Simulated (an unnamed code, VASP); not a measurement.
## Two plane-wave programs on BeTe

POSCAR

```
BeTe
1.0
    4.0277701874      0.0000000000      0.0000000000
    0.0000000000      5.6961272251      0.0000000000
    0.0000000000      0.0000000000      3.9943872027
Be Te
2 2
Direct
    0.0000000000     -0.0004967286      0.0000000000
    0.5000000000      0.4995032714      0.5000000000
    0.0000000000      0.2504967286      0.5000000000
    0.5000000000      0.7504967286      0.0000000000
```

File INCAR.step1:

```
SYSTEM = BeTe
  PREC = Accurate
  ENCUT = 660
  ISMEAR = 0
  SIGMA = 0.02
  LREAL = .False.
  LASPH = .True.
  NELM = 120
  NBANDS = 16
  GGA = PE
  ALGO = Normal
  EDIFF = 1E-5
  LWAVE = .True.
  LCHARG = .False.
  GGA_COMPAT = .False.
```

File INCAR.step2:

```
SYSTEM = BeTe
  PREC = Accurate
  ENCUT = 660
  EDIFF = 1E-6
  ISMEAR = 0
  SIGMA = 0.02
  LREAL = .False.
  LASPH = .True.
  NELM = 120
  ALGO = Normal
  ISIF = 2
  LWAVE = .False.
  LCHARG = .False.
  METAGGA = R2SCAN
  LMIXTAU = .True.
  NBANDS = 16
  ISTART = 1
  GGA_COMPAT = .False.
```

The input KPOINTS:

```
Automatic mesh
0
Gamma
  8 6 8
  0 0 0
```

Input for the unnamed code:

```yaml
crystal:
  lattice:
    - [4.0277701874, 0.0, 0.0]
    - [0.0, 5.6961272251, 0.0]
    - [0.0, 0.0, 3.9943872027]
  atoms:
    - { symbol: Be, position: [0.0, -0.0004967286, 0.0] }
    - { symbol: Be, position: [0.5, 0.4995032714, 0.5] }
    - { symbol: Te, position: [0.0, 0.2504967286, 0.5] }
    - { symbol: Te, position: [0.5, 0.7504967286, 0.0] }
basis:
  ecutwfc: 500
kpoints:
  mp_grid: { grid: [8, 6, 8] }
  band_path:
    path:
      - [[0.0, 0.0, 0.0], [0.0, -1.0, 0.0], [0.0, -1.0, 0.25412693]]
      - [[0.0, 0.0, 0.74587307], [0.0, 0.0, 0.0], [-0.75, 0.0, 0.0]]
      - [[-0.25, -1.0, 0.0], [0.0, -1.0, 0.0]]
      - [[0.0, 0.0, 0.0], [0.0, -0.5, 0.5], [-0.5, -0.5, 0.5], [-0.5, -0.5, 0.0], [0.0, 0.0, 0.0], [-0.5, 0.0, 0.5], [-0.5, -0.5, 0.5]]
    npoints: 10
hamiltonian:
  xc: r2scan
  pseudopotentials: { kind: paw }
scf:
  occupations: { method: gaussian, width: 0.02 }
  n_extra_bands: 8
output:
  forces: true
  stress: true
  eigenvalues: true
```

Alike in both runs: task single point; functional r2SCAN; k mesh 8 × 6 × 8; occupations gaussian, width 0.02 eV; no spin polarisation.

|  | VASP | unnamed code |
| --- | --- | --- |
| version | VASP 6.6.1 | unnamed code |
| potentials or method | VASP PAW PBE potentials, release 64 (Be, Te) | scalar-relativistic, plane waves, PAW |
| plane-wave cutoff (eV) | 660 | 500 |
| valence electrons in the cell | 16 | 36 |

The unnamed code gave:

| Quantity | Value |
| --- | --- |
| gap on the k mesh at the Fermi level (eV) | 2.35 |
| least direct gap on the mesh (eV) | 2.38 |
| pressure (GPa) | -0.7 |
| traceless stress, the component that is largest in VASP (GPa) | 0.51 |

Estimate VASP's values.

gap on the k mesh at the Fermi level (eV): 2.35; least direct gap on the mesh (eV): 2.37; pressure (GPa): -0.6; traceless stress, the component that is largest in VASP (GPa): 0.51.

VASP's potentials were made for PBE, not for r2SCAN. VASP's potentials hold 16 valence electrons a cell and the unnamed code's 36, so a difference there can come from the potentials and not from the codes.

Neither program's run includes spin-orbit coupling.

Time and hardware:

- unnamed code: 30 s of wall time on 4 threads of an Intel Xeon at 2.5 GHz (Skylake/Cascade Lake), started by `dft run input.yaml --threads 4 --pin off --max-ram 10240MiB --backend cpu --events-out ev --progress --plain --runs-dir out`.

Each run was timed once on a shared host, so it is rough. A run may also have computed things that aren't shown. The unnamed code was a development build.
